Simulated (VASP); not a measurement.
Input of a VASP 6.6.1 run:

Contents of INCAR:

```
SYSTEM = Mo12C
PREC = Accurate
ENCUT = 520
EDIFF = 1E-6
ISMEAR = 0
SIGMA = 0.1
LREAL = .FALSE.
LASPH = .TRUE.
NELM = 60
ALGO = Normal
ISIF = 2
LWAVE = .FALSE.
LCHARG = .FALSE.
LDIPOL = .TRUE.
IDIPOL = 3
DIPOL = 0.5 0.5 0.324
GGA = PE
NBANDS = 98
```

Contents of KPOINTS:

```
Automatic mesh
0
G
  5 5 1
  0 0 0
```

Contents of POSCAR:

```
Mo12C
1.0
    5.4740909337      0.0000000000      0.0000000000
   -1.8246969779      5.1610224267      0.0000000000
    0.0000000000      0.0000000000     19.8082441241
Mo C
12 1
Direct
    0.2500000000      0.2500000000      0.2019361219
    0.2500000000      0.7500000000      0.2019361219
    0.7500000000      0.2500000000      0.2019361219
    0.7500000000      0.7500000000      0.2019361219
    0.0000000000      0.0000000000      0.3106875864
    0.0000000000      0.5000000000      0.3106875864
    0.5000000000      0.0000000000      0.3106875864
    0.5000000000      0.5000000000      0.3106875864
    0.2500000000      0.2500000000      0.4194336495
    0.2500000000      0.7500000000      0.4194336495
    0.7500000000      0.2500000000      0.4194336495
    0.7500000000      0.7500000000      0.4194336495
    0.3333333333      0.5000000000      0.4860743414
```

Potentials or basis: VASP PAW PBE potentials, release 64 (Mo_sv, C).

Launch:

```bash
$ cat potpaw_PBE.64/Mo_sv/POTCAR potpaw_PBE.64/C/POTCAR > POTCAR
$ mpirun -np 1 vasp_std > vasp.out
```

(1) Estimate the largest force.

(2) Estimate the band gap on the k mesh.

Answers

(1) 1.929 eV/Å.

(2) zero (bands 86 and 87 overlap by 1.49 eV).

Run time: the PBE single point behind this (13 atoms in its input) took 85 min on one MPI rank of Intel Xeon 8259CL. The host was shared with other jobs, which can slow a run.
